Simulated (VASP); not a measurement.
Here is a VASP 6.6.1 calculation.

The input INCAR:

```
SYSTEM = Pt3Pb
PREC = Accurate
ENCUT = 400
EDIFF = 1E-8
ISMEAR = -1
SIGMA = 0.03
LREAL = .False.
LASPH = .True.
NELM = 120
ALGO = Normal
ISIF = 2
LWAVE = .False.
LCHARG = .False.
LEFG = .True.
NBANDS = 30
GGA_COMPAT = .False.
```

Contents of KPOINTS:

```
Automatic mesh
0
Gamma
  9 9 9
  0 0 0
```

POSCAR

```
Pt3Pb
1.0
    4.1375888334      0.0000000000      0.0000000000
    0.0000000000      4.1375888334      0.0000000000
    0.0000000000      0.0000000000      4.1375888334
Pt Pb
3 1
Direct
    0.0000000000      0.5000000000      0.5000000000
    0.5000000000      0.0000000000      0.5000000000
    0.5000000000      0.5000000000      0.0000000000
    0.0000000000      0.0000000000      0.0000000000
```

Potentials or basis: VASP PAW LDA potentials, release 64 (Pt, Pb_d).

Run with:

```console
$ cat potpaw_LDA.64/Pt/POTCAR potpaw_LDA.64/Pb_d/POTCAR > POTCAR
$ mpirun -np 1 vasp_std > vasp.out
```

Estimate the band gap on the k mesh.

zero (bands 22 and 23 overlap by 0.32 eV).

Estimate the pressure.

-12.5 GPa.

Electric field gradients, principal values (V/Å²):
| atom | least | middle | greatest (by size) |
| --- | --- | --- | --- |
| 1 Pt | 66.424 | 66.424 | -132.848 |
| 2 Pt | 66.424 | 66.424 | -132.848 |
| 3 Pt | 66.424 | 66.424 | -132.848 |
| 4 Pb | 0.000 | 0.000 | 0.000 |

Caveat: the cell stands under tension; without QUAD_EFG the Cq values of the log hold for a quadrupole moment of 1 mb, not for the nuclei; spin-orbit coupling is left out, which moves the levels of the heavy elements.

Run time: the VASP run behind this (4 atoms in its input) took 50 s of wall time on one MPI rank of Intel Xeon 8481C. The host was shared with other jobs.
